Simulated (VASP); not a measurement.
Write the native input for VASP 6.6.1 that does the following.

| Property | Result |
| --- | --- |
| Task | single point |
| Functional | PBE |
| Dispersion | D3(BJ) |
| Potentials or basis | VASP PAW PBE potentials, release 64 (Os_sv_GW, C) |
| Cutoff | 700 eV |
| k mesh | 12 × 12 × 8 |
| Occupations | gaussian, width 0.1 eV |
| Spin | no spin polarisation |
| Dipole correction | no |
| Further INCAR settings | ALGO = Normal; EDIFF = 1e-06; NBANDS = 30 |

The structure of Os2C3 lies in POSCAR:

```
Os2C3
1.0
    3.3121827005      0.0000000000      0.0000000000
   -1.6560913503      2.8684343606      0.0000000000
    0.0000000000      0.0000000000      5.5133696505
Os C
2 3
Direct
    0.3333333333      0.6666666667      0.2602519852
    0.6666666667      0.3333333333      0.7397480148
    0.0000000000      0.0000000000      0.0000000000
    0.3333333333      0.6666666667      0.6345032667
    0.6666666667      0.3333333333      0.3654967333
```

One way to write it, as run:

INCAR

```
SYSTEM = Os2C3
ALGO     = Normal         ! electronic algorithm
EDIFF    = 1E-6           ! SCF threshold, eV
ENCUT    = 700            ! plane-wave cutoff, eV
GGA      = PE             ! functional
GGA_COMPAT= .False.      
ISIF     = 2              ! what is computed and relaxed
ISMEAR   = 0              ! smearing method
IVDW     = 12             ! dispersion correction
LASPH    = .True.         ! aspherical terms in the spheres
LCHARG   = .True.         ! write CHGCAR
LELF     = .True.         ! ELF
LREAL    = .False.        ! projectors in reciprocal space
LVHAR    = .True.       
LWAVE    = .False.        ! write WAVECAR
NBANDS   = 30             ! bands
NELM     = 120            ! most SCF steps
PREC     = Accurate       ! precision mode
SIGMA    = 0.1            ! smearing width, eV
```

KPOINTS

```
k-points
0
Gamma
  12 12 8
  0 0 0
```

Potentials or basis: VASP PAW PBE potentials, release 64 (Os_sv_GW, C).

Run with:

```console
$ cat potpaw_PBE.64/Os_sv_GW/POTCAR potpaw_PBE.64/C/POTCAR > POTCAR
$ mpirun -np 1 vasp_std > vasp.out
```

Results of the run:

```
Pressure                   : -5.0 GPa
Largest force              : 0.031 eV/Å
Band gap on the k mesh     : zero (bands 22 and 23 overlap by 1.39 eV)
Dispersion energy per atom : -0.324 eV
```

Caveat: three body term missing; the cell stands under tension; spin-orbit coupling is left out, which moves the levels of the heavy elements.

Wall time 8.7 min on 1 thread of AMD EPYC 7R43 64-Core Processor (Zen 3), with other jobs on the host, peak memory 0.36 GiB.
